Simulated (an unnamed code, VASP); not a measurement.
# One calculation of ZrSnTe4, two programs

```xyz
6
Lattice="5.9957 0.0000 0.0000 0.0000 5.9957 0.0000 0.0000 0.0000 5.7058" Properties=species:S:1:pos:R:3 pbc="T T T"
Zr    2.9979    2.9979    0.0000
Sn    0.0000    0.0000    0.0000
Te    2.9979    0.0000    0.0000
Te    0.0000    2.9979    0.0000
Te    2.9979    2.9979    2.8529
Te    0.0000    0.0000    2.8529
```

Alike in both runs: functional PBE; k mesh 6 × 6 × 8; occupations gaussian, width 0.1 eV; no spin polarisation.

The unnamed code relaxed the structure, and its values are those at the end. VASP's run is a single point on that final structure, the one shown.

|  | VASP | unnamed code |
| --- | --- | --- |
| version | VASP 6.6.1 | unnamed code |
| potentials or method | VASP PAW PBE potentials, release 64 (Zr_sv, Sn_d, Te) | scalar-relativistic, plane waves, PAW |
| plane-wave cutoff (eV) | 520 | 420 |
| valence electrons in the cell | 50 | 90 |

|  | VASP | unnamed code | unnamed code less VASP |
| --- | --- | --- | --- |
| gap on the k mesh at the Fermi level (eV) | none | none | - |
| pressure (GPa) | 0.0 | 0.0 | +0.01 |

A gap of «none» marks a metal or a gap that the smearing closes. VASP's potentials hold 50 valence electrons a cell and the unnamed code's 90, so a difference there can come from the potentials and not from the codes.

Neither program's run includes spin-orbit coupling.

Time and hardware:

|  | unnamed code | VASP |
| --- | --- | --- |
| wall time | 274 s | not given |
| run on | 1 thread | 1 core |
| processor | Intel Xeon at 2.5 GHz (Skylake/Cascade Lake) | Intel Xeon 8259CL |
| launch command | `dft run input.yaml --threads 1 --pin off --max-ram 2560MiB --backend cpu --events-out ev --progress --plain --runs-dir out` | `mpirun -np 1 vasp_std > vasp.out` |

Each time is that of a single run on a host shared with other jobs, which can slow it. The unnamed code's time covers its whole relaxation, of 4 steps. The unnamed code was a development build.
